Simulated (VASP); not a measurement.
**Ba: single point with PBEsol**

Ba:

```
Ba
1.0
     4.49692    0.00000    0.00000
    -2.24846    3.89444    0.00000
     0.00000    0.00000    7.37439
Ba
2
Direct
  0.33333 0.66667 0.25000
  0.66667 0.33333 0.75000
```

This isn't the form of Ba at room conditions, which is bcc.

* Program: VASP 6.6.1
* Task: single point
* Functional: PBEsol
* Potentials or basis: VASP PAW PBE potentials, release 64 (Ba_sv)
* Cutoff: 500 eV
* k mesh: 6 × 6 × 4
* Occupations: gaussian, width 0.1 eV
* Spin: no spin polarisation

| Item | Value |
| --- | --- |
| Pressure | -0.8 GPa |
| Band gap on the k mesh | zero (bands 10 and 11 overlap by 0.29 eV) |

Stress tensor (GPa, compression positive):
```
-0.80  0.00  0.00
 0.00 -0.80  0.00
 0.00  0.00 -0.68
```

Levels at points of the mesh, in eV from the Fermi level:
| k point | band 6 | band 7 | band 8 | band 9 | band 10 | band 11 | band 12 | band 13 | band 14 | band 15 |
| --- | --- | --- | --- | --- | --- | --- | --- | --- | --- | --- |
| (0.00, 0.00, 0.00) | -13.88 | -13.88 | -13.88 | -2.81 | -1.00 | 0.97 | 1.67 | 1.71 | 1.71 | 2.11 |
| (0.50, 0.00, 0.00) | -14.03 | -13.98 | -13.94 | -0.77 | -0.44 | -0.20 | 0.52 | 1.30 | 1.60 | 1.79 |
| (0.00, 0.00, 0.50) | -13.91 | -13.91 | -13.91 | -1.88 | -1.88 | 0.96 | 0.96 | 1.70 | 1.70 | 1.70 |
| (0.50, 0.00, 0.50) | -14.00 | -13.99 | -13.99 | -0.78 | -0.78 | 0.41 | 0.41 | 1.45 | 1.45 | 2.52 |

It took 39 s on 1 thread of Intel(R) Xeon(R) Processor (Emerald Rapids) (shared host), peak memory 0.25 GiB.

Caveat: the PAW data sets were made with another functional, which shifts forces and pressure a little; spin-orbit coupling is left out, which moves the levels of the heavy elements.
